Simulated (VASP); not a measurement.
# PtSe2 in VASP: a series of runs

Aim: see how the results for PtSe2 move with the level of theory and the settings. Levels: r2SCAN, HSE06. Tasks: single point.

Program: VASP 6.6.1. These are calculated values, not measurements. Logs are shortened: lines on timing, memory, paths and dates and some standing lists are left out, and cuts for length are marked.

## 1. The cell of the first run

The cell holds a slab with vacuum, 3 atoms: a = 3.814 Å, b = 3.814 Å, c = 30.062 Å, α = 90.00°, β = 90.00°, γ = 120.00°.

## 2. Single point, r2SCAN (strain +3.0%)

Contents of POSCAR:

```
PtSe2
1.0
    3.8138707794      0.0000000000      0.0000000000
   -1.9069353897      3.3029089817      0.0000000000
    0.0000000000      0.0000000000     30.0620632936
Pt Se
1 2
Direct
    0.0000000000      0.0000000000      0.2993806484
    0.3333333333      0.6666666667      0.3413080586
    0.6666666667      0.3333333333      0.2574532381
```

Contents of INCAR.step1:

```
SYSTEM = PtSe2
  PREC = Accurate
  ENCUT = 520
  ISMEAR = 0
  SIGMA = 0.01
  LREAL = .False.
  LASPH = .True.
  NELM = 60
  LDIPOL = .True.
  IDIPOL = 3
  DIPOL = 0.5 0.5 0.299
  NBANDS = 18
  GGA = PE
  ALGO = Normal
  EDIFF = 1E-4
  LWAVE = .True.
  LCHARG = .False.
```

Contents of INCAR.step2:

```
SYSTEM = PtSe2
  PREC = Accurate
  ENCUT = 520
  EDIFF = 1E-6
  ISMEAR = 0
  SIGMA = 0.01
  LREAL = .False.
  LASPH = .True.
  NELM = 60
  ALGO = Normal
  ISIF = 2
  LWAVE = .False.
  LCHARG = .True.
  LDIPOL = .True.
  IDIPOL = 3
  DIPOL = 0.5 0.5 0.299
  METAGGA = R2SCAN
  LMIXTAU = .True.
  LELF = .True.
  LVHAR = .True.
  LVACPOTAV = .True.
  NBANDS = 18
  ISTART = 1
```

Contents of KPOINTS:

```
regular mesh
0
Gamma
  12 12 1
  0 0 0
```

Potentials or basis: VASP PAW PBE potentials, release 64 (Pt, Se).

The run is started by

```bash
$ cat potpaw_PBE.64/Pt/POTCAR potpaw_PBE.64/Se/POTCAR > POTCAR
$ cp INCAR.step1 INCAR
$ mpirun -np 1 vasp_std > vasp.out
$ cp INCAR.step2 INCAR
$ mpirun -np 1 vasp_std > vasp.out
```

OUTCAR:

```text
SYSTEM = PtSe2
   PREC = Accurate
   ENCUT = 520
   EDIFF = 1E-6
   ISMEAR = 0
   LREAL = .False.
   LASPH = .True.
   NELM = 60
   ISIF = 2
   METAGGA = R2SCAN
   ISTART = 1

 ion  position               nearest neighbor table
   1  0.000  0.000  0.299-   2 2.54   2 2.54   2 2.54   3 2.54   3 2.54   3 2.54
   2  0.333  0.667  0.341-   1 2.54   1 2.54   1 2.54
   3  0.667  0.333  0.257-   1 2.54   1 2.54   1 2.54

  LATTYP: Found a hexagonal cell.
 ALAT       =     3.8138707794
 C/A-ratio  =     7.8822972860

  Lattice vectors:

 A1 = (   3.8138707794,   0.0000000000,   0.0000000000)
 A2 = (  -1.9069353897,   3.3029089817,   0.0000000000)
 A3 = (   0.0000000000,   0.0000000000,  30.0620632936)

Analysis of symmetry for initial positions (statically):
=====================================================================
 Subroutine PRICEL returns:
 Original cell was already a primitive cell.

 Routine SETGRP: Setting up the symmetry group for a
 hexagonal supercell.

 Subroutine GETGRP returns: Found 12 space group operations
 (whereof  6 operations were pure point group operations)
 out of a pool of 24 trial point group operations.

The static configuration has the point symmetry C_3v.
 The point group associated with its full space group is D_3d.

Analysis of symmetry for dynamics (positions and initial velocities):
=====================================================================
 Subroutine PRICEL returns:
 Original cell was already a primitive cell.

 Routine SETGRP: Setting up the symmetry group for a
 hexagonal supercell.

 Subroutine GETGRP returns: Found 12 space group operations
 (whereof  6 operations were pure point group operations)
 out of a pool of 24 trial point group operations.

The dynamic configuration has the point symmetry C_3v.
 The point group associated with its full space group is D_3d.

 Subroutine INISYM returns: Found 12 space group operations
 (whereof  6 operations are pure point group operations),
 and found     1 'primitive' translations

----------------------------------------------------------------------------------------

                                     Primitive cell

  volume of cell :     378.6878

  direct lattice vectors                    reciprocal lattice vectors
     3.813870779  0.000000000  0.000000000     0.262200808  0.151381707  0.000000000
    -1.906935390  3.302908982  0.000000000     0.000000000  0.302763414  0.000000000
     0.000000000  0.000000000 30.062063294     0.000000000  0.000000000  0.033264516

  length of vectors
     3.813870779  3.813870779 30.062063294     0.302763414  0.302763414  0.033264516

  position of ions in fractional coordinates (direct lattice)
     0.000000000  0.000000000  0.299380648
     0.333333333  0.666666667  0.341308059
     0.666666667  0.333333333  0.257453238

  ion indices of the primitive-cell ions
   primitive index   ion index
                 1           1
                 2           2
                 3           3

----------------------------------------------------------------------------------------

 KPOINTS: regular mesh

Automatic generation of k-mesh.
 Grid dimensions read from file:
 generate k-points for:   12   12    1

 Generating k-lattice:

  Cartesian coordinates                     Fractional coordinates (reciprocal lattice)
     0.021850067  0.012615142  0.000000000     0.083333333  0.000000000  0.000000000
     0.000000000  0.025230285  0.000000000     0.000000000  0.083333333  0.000000000
     0.000000000  0.000000000  0.033264516     0.000000000  0.000000000  1.000000000

  Length of vectors
     0.025230285  0.025230285  0.033264516

  Shift w.r.t. Gamma in fractional coordinates (k-lattice)
     0.000000000  0.000000000  0.000000000

 Subroutine IBZKPT returns following result:
 ===========================================

 Found     19 irreducible k-points:

 Following reciprocal coordinates:
            Coordinates               Weight
  0.000000  0.000000  0.000000      1.000000
  0.083333 -0.000000  0.000000      6.000000
  0.166667 -0.000000  0.000000      6.000000
  0.250000  0.000000  0.000000      6.000000
  0.333333  0.000000  0.000000      6.000000
  0.416667 -0.000000  0.000000      6.000000
[... 11 lines left out ...]
  0.333333  0.250000  0.000000     12.000000
  0.333333  0.333333  0.000000      2.000000
   k-points           NKPTS =     19   k-points in BZ     NKDIM =     19   number of bands    NBANDS=     18
   number of dos      NEDOS =    301   number of ions     NIONS =      3
   total plane-waves  NPLWV = 175616
   dimension x,y,z NGX =    28 NGY =   28 NGZ =  224
   dimension x,y,z NGXF=    56 NGYF=   56 NGZF=  448
   ions per type =               1   2
   NGX,Y,Z   is equivalent  to a cutoff of  12.21, 12.21, 12.39 a.u.
   NGXF,Y,Z  is equivalent  to a cutoff of  24.41, 24.41, 24.77 a.u.
 SYSTEM =  PtSe2
   PREC   = accura    normal or accurate (medium, high low for compatibility)
   ISTART =      1    job   : 0-new  1-cont  2-samecut
   ICHARG =      0    charge: 1-file 2-atom 10-const
   ISPIN  =      1    spin polarized calculation?
   LNONCOLLINEAR =      F non collinear calculations
   LSORBIT =      F    spin-orbit coupling
   LASPH  =      T    aspherical Exc in radial PAW
   ENCUT  =  520.0 eV  38.22 Ry    6.18 a.u.   7.09  7.09 55.90*2*pi/ulx,y,z
   NELM   =     60;   NELMIN=  2; NELMDL=  0     # of ELM steps
   EDIFF  = 0.1E-05   stopping-criterion for ELM
   LREAL  =      F    real-space projection
   EDIFFG = 0.1E-04   stopping-criterion for IOM
   NSW    =      0    number of steps for IOM
   IBRION =     -1    ionic relax: 0-MD 1-quasi-New 2-CG
   NFREE  =      0    steps in history (QN), initial steepest desc. (CG)
   ISIF   =      2    stress and relaxation
   ISYM   =      2    0-nonsym 1-usesym 2-fastsym
   POTIM  = 0.5000    time-step for ionic-motion
   TEBEG  =    0.0;   TEEND  =   0.0 temperature during run
   PSTRESS=    0.0 pullay stress
   NELECT =      22.0000    total number of electrons
   NUPDOWN=      -1.0000    fix difference up-down
   EMIN   =  10.00;   EMAX   =-10.00  energy-range for DOS
   EFERMI =   0.00;   METHOD = LEGACY
   ISMEAR =     0;   SIGMA  =   0.01  broadening in eV -4-tet -1-fermi 0-gaus
   EFERMI_NEDOS =   21; number of points for ismear=-14 and -15
   IALGO  =     38    algorithm
   IMIX   =      4    mixing-type and parameters
     AMIX     =   0.40;   BMIX     =  1.00
     AMIX_MAG =   1.60;   BMIX_MAG =  1.00
  volume/ion in A,a.u.               =     126.23       851.84
  Fermi-wavevector in a.u.,A,eV,Ry     =   0.634048  1.198176  5.469766  0.402016
  Thomas-Fermi vector in A             =   1.697911
   LORBIT       =      0    0 simple, 1 ext, 2 COOP (PROOUT), +10 PAW based schemes
   METAGGA = R2SCAN    functional components
   LHFCALC =     F    Hartree Fock is set to
   AEXX    =    0.0000 exact exchange contribution
   IVDW    =     0    specifies the selected vdW correction
   LEPSILON=     F    determine dielectric tensor
   LRPA    =     F    only Hartree local field effects (RPA)
 non-spin polarized calculation
 Gauss-broadening in eV      SIGMA  =   0.01
  energy-cutoff  :      520.00
  volume of cell :      378.69
 maximum number of plane-waves:     10257
   NGX = 15   NGY = 15   NGZ =111

 dipolmoment           0.000000      0.000000      0.000000 electrons x Angstroem

 number of electron      22.0000002 magnetization

 dipolmoment           0.000000      0.000000     -0.000000 electrons x Angstroem

 Free energy of the ion-electron system (eV)
  ---------------------------------------------------
  ext. energy  EPLUGINS =         0.00000000
  ---------------------------------------------------
  free energy    TOTEN  =       -81.37743008 eV

  energy without entropy =      -81.37743008  energy(sigma->0) =      -81.37743008

 E-fermi :  -4.0993     XC(G=0):  -2.1500

 val. band max:       -4.1911363022   @ k =   0.1667   0.0833   0.0000
 cond. band min:      -2.7410057712   @ k =   0.2500   0.0000   0.0000
 fundamental gap:      1.4501305309
 Fermi energy:        -4.0992884513

 k-point     1 :       0.0000    0.0000    0.0000
  band No.  band energies     occupation
      1     -18.6636      2.00000
      2     -16.7050      2.00000
      3      -9.5172      2.00000
      4      -9.5172      2.00000
      5      -9.2279      2.00000
      6      -7.1467      2.00000
[... 10 lines left out ...]
     17       1.8858      0.00000
     18       2.2953      0.00000

 k-point     2 :       0.0833   -0.0000    0.0000
  band No.  band energies     occupation
      1     -18.5912      2.00000
      2     -16.7186      2.00000
      3      -9.5110      2.00000
      4      -9.4682      2.00000
      5      -9.1615      2.00000
      6      -7.2440      2.00000
[... 10 lines left out ...]
     17       2.1737      0.00000
     18       2.4014      0.00000

 k-point     3 :       0.1667   -0.0000    0.0000
  band No.  band energies     occupation
      1     -18.3832      2.00000
      2     -16.7575      2.00000
      3      -9.4774      2.00000
      4      -9.3341      2.00000
      5      -8.9826      2.00000
      6      -7.5928      2.00000
[... 10 lines left out ...]
     17       2.3176      0.00000
     18       2.6680      0.00000

 k-point     4 :       0.2500    0.0000    0.0000
  band No.  band energies     occupation
      1     -18.0692      2.00000
      2     -16.8158      2.00000
      3      -9.4281      2.00000
      4      -9.1578      2.00000
      5      -8.8258      2.00000
      6      -8.0633      2.00000
[... 10 lines left out ...]
     17       2.7691      0.00000
     18       3.1276      0.00000

 k-point     5 :       0.3333    0.0000    0.0000
  band No.  band energies     occupation
      1     -17.7046      2.00000
      2     -16.8869      2.00000
      3      -9.6757      2.00000
      4      -9.0115      2.00000
      5      -8.7943      2.00000
      6      -8.0016      2.00000
[... 10 lines left out ...]
     17       3.3925      0.00000
     18       3.6154      0.00000

 k-point     6 :       0.4167   -0.0000    0.0000
  band No.  band energies     occupation
      1     -17.3713      2.00000
      2     -16.9721      2.00000
      3     -10.1587      2.00000
      4      -8.9421      2.00000
      5      -8.4625      2.00000
      6      -7.8078      2.00000
[... 202 lines left out ...]
 k-point    16 :       0.4167    0.1667    0.0000
  band No.  band energies     occupation
      1     -17.1023      2.00000
      2     -17.0531      2.00000
      3     -10.1073      2.00000
      4      -9.0484      2.00000
      5      -8.2784      2.00000
      6      -7.7847      2.00000
[... 10 lines left out ...]
     17       4.7279      0.00000
     18       4.7987      0.00000

 k-point    17 :       0.2500    0.2500    0.0000
  band No.  band energies     occupation
      1     -17.2939      2.00000
      2     -16.9529      2.00000
      3      -9.6754      2.00000
      4      -9.0858      2.00000
      5      -8.7537      2.00000
      6      -7.8716      2.00000
[... 10 lines left out ...]
     17       4.4966      0.00000
     18       4.6298      0.00000

 k-point    18 :       0.3333    0.2500    0.0000
  band No.  band energies     occupation
      1     -17.0989      2.00000
      2     -17.0039      2.00000
      3      -9.8081      2.00000
      4      -9.0958      2.00000
      5      -8.7897      2.00000
      6      -7.7380      2.00000
[... 10 lines left out ...]
     17       4.9613      0.00000
     18       5.3204      0.00000

 k-point    19 :       0.3333    0.3333    0.0000
  band No.  band energies     occupation
      1     -17.0239      2.00000
      2     -17.0239      2.00000
      3      -9.6337      2.00000
      4      -9.1119      2.00000
      5      -9.1119      2.00000
      6      -7.6822      2.00000
[... 10 lines left out ...]
     17       5.0533      0.00000
     18       5.1764      0.00000

------------------------ aborting loop because EDIFF is reached ----------------------------------------

 vacuum level on the upper side and lower side of the slab       (xc-potential included)        -0.018        -0.018

  FORCE on cell =-STRESS in cart. coord.  units (eV):
  Direction    XX          YY          ZZ          XY          YZ          ZX
  --------------------------------------------------------------------------------------
  -------------------------------------------------------------------------------------
  Total       -2.2311036     -2.2311036     -0.0018706      0.0000000      0.0000000      0.0000000
  in kB       -9.4394993     -9.4394993     -0.0079142      0.0000000      0.0000000      0.0000000
  external PRESSURE =      -6.2956376 kB  Pullay stress =       0.0000000 kB

 VOLUME and BASIS-vectors are now :
 -----------------------------------------------------------------------------
  energy-cutoff  :      520.00
  volume of cell :      378.69
      direct lattice vectors                 reciprocal lattice vectors
     3.813870779  0.000000000  0.000000000     0.262200808  0.151381707  0.000000000
    -1.906935390  3.302908982  0.000000000     0.000000000  0.302763414  0.000000000
     0.000000000  0.000000000 30.062063294     0.000000000  0.000000000  0.033264516

 POSITION                                       TOTAL-FORCE (eV/Angst)
 -----------------------------------------------------------------------------------
      0.00000      0.00000      9.00000         0.000000      0.000000     -0.000000
     -0.00000      2.20194     10.26042         0.000000      0.000000      0.005751
      1.90694      1.10097      7.73958        -0.000000     -0.000000     -0.005751
 -----------------------------------------------------------------------------------
    total drift:                               -0.000000      0.000000     -0.000044

  FREE ENERGIE OF THE ION-ELECTRON SYSTEM (eV)
  ---------------------------------------------------
  free  energy   TOTEN  =       -81.3774300811 eV

  energy  without entropy=      -81.3774300811  energy(sigma->0) =      -81.37743008

 vacuum level on the upper side and lower side of the slab         1.786         1.786
```

It took 12 min on 1 thread of Intel Xeon Platinum 8559C (Emerald Rapids), shared host; peak memory 0.54 GiB.

What came out:

```yaml
Free_energy: -81.3774 eV
Largest_force: 0.006 eV/Å
Band_gap_on_the_k_mesh: 1.45 eV (least direct gap 1.56 eV)
Ionisation_potential_of_the_upper_face: 5.98 eV
```

Forces on the atoms (eV/Å):
```
Pt   0.000  0.000  0.000
Se   0.000  0.000  0.006
Se   0.000  0.000 -0.006
```

Levels at points of the mesh, in eV from the valence-band top:
```csv
k point,band 7,band 8,band 9,band 10,band 11,band 12,band 13,band 14,band 15,band 16
"(0.00, 0.00, 0.00)",-2.96,-1.18,-0.50,-0.22,-0.22,2.98,2.98,5.10,5.79,6.04
"(0.50, 0.00, 0.00)",-2.55,-2.45,-2.11,-2.02,-1.30,2.36,2.79,5.07,6.78,8.37
```

Caveat: the cell differs from its parent crystal (strain +3.0%); the PAW data sets were made with another functional, which shifts forces and pressure a little; spin-orbit coupling is left out, which moves the levels of the heavy elements.

## 3. Single point, r2SCAN (strain +4.0%)

Contents of POSCAR:

```
PtSe2
1.0
    3.8508986511      0.0000000000      0.0000000000
   -1.9254493255      3.3349760592      0.0000000000
    0.0000000000      0.0000000000     30.0620632936
Pt Se
1 2
Direct
    0.0000000000      0.0000000000      0.2993806484
    0.3333333333      0.6666666667      0.3406830110
    0.6666666667      0.3333333333      0.2580782857
```

Contents of INCAR.step1:

```
SYSTEM = PtSe2
  ALGO = Normal
  DIPOL = 0.5 0.5 0.299
  EDIFF = 1E-4
  ENCUT = 520
  GGA = PE
  IDIPOL = 3
  ISMEAR = 0
  LASPH = .TRUE.
  LCHARG = .FALSE.
  LDIPOL = .TRUE.
  LREAL = .FALSE.
  LWAVE = .TRUE.
  NBANDS = 18
  NELM = 80
  PREC = Accurate
  SIGMA = 0.01
```

Contents of INCAR.step2:

```
SYSTEM = PtSe2
  ALGO = Normal
  DIPOL = 0.5 0.5 0.299
  EDIFF = 1E-7
  ENCUT = 520
  IDIPOL = 3
  ISIF = 2
  ISMEAR = 0
  ISTART = 1
  LASPH = .TRUE.
  LCHARG = .TRUE.
  LDIPOL = .TRUE.
  LELF = .TRUE.
  LMIXTAU = .TRUE.
  LREAL = .FALSE.
  LVACPOTAV = .TRUE.
  LVHAR = .TRUE.
  LWAVE = .FALSE.
  METAGGA = R2SCAN
  NBANDS = 18
  NELM = 80
  PREC = Accurate
  SIGMA = 0.01
```

Contents of KPOINTS:

```
k-points
0
G
  12 12 1
  0 0 0
```

Potentials or basis: VASP PAW PBE potentials, release 64 (Pt, Se).

The run is started by

```bash
$ cat potpaw_PBE.64/Pt/POTCAR potpaw_PBE.64/Se/POTCAR > POTCAR
$ cp INCAR.step1 INCAR
$ mpirun -np 1 vasp_std > vasp.out
$ cp INCAR.step2 INCAR
$ mpirun -np 1 vasp_std > vasp.out
```

Run time: 13 min. Hardware: 1 thread of Intel Xeon Platinum 8559C (Emerald Rapids), shared host; peak memory 0.6 GiB.

It converged, with:

```yaml
Free_energy: -81.3275 eV
Largest_force: 0.004 eV/Å
Band_gap_on_the_k_mesh: 1.35 eV (least direct gap 1.44 eV)
Ionisation_potential_of_the_upper_face: 5.94 eV
```

Forces in eV/Å, atoms in the order of the input:
```
Pt   0.000  0.000  0.000
Se   0.000  0.000  0.004
Se   0.000  0.000 -0.004
```

Levels at points of the mesh, in eV from the valence-band top:
```tsv
k point	band 8	band 9	band 10	band 11	band 12	band 13	band 14	band 15
(0.00, 0.00, 0.00)	-1.18	-0.51	-0.32	-0.32	2.86	2.86	4.98	5.72
(0.50, 0.00, 0.00)	-2.51	-2.23	-2.04	-1.27	2.22	2.71	5.01	6.73
```

Caveat: the cell differs from its parent crystal (strain +4.0%); the PAW data sets were made with another functional, which shifts forces and pressure a little; spin-orbit coupling is left out, which moves the levels of the heavy elements.

[end of part 1 of 2]
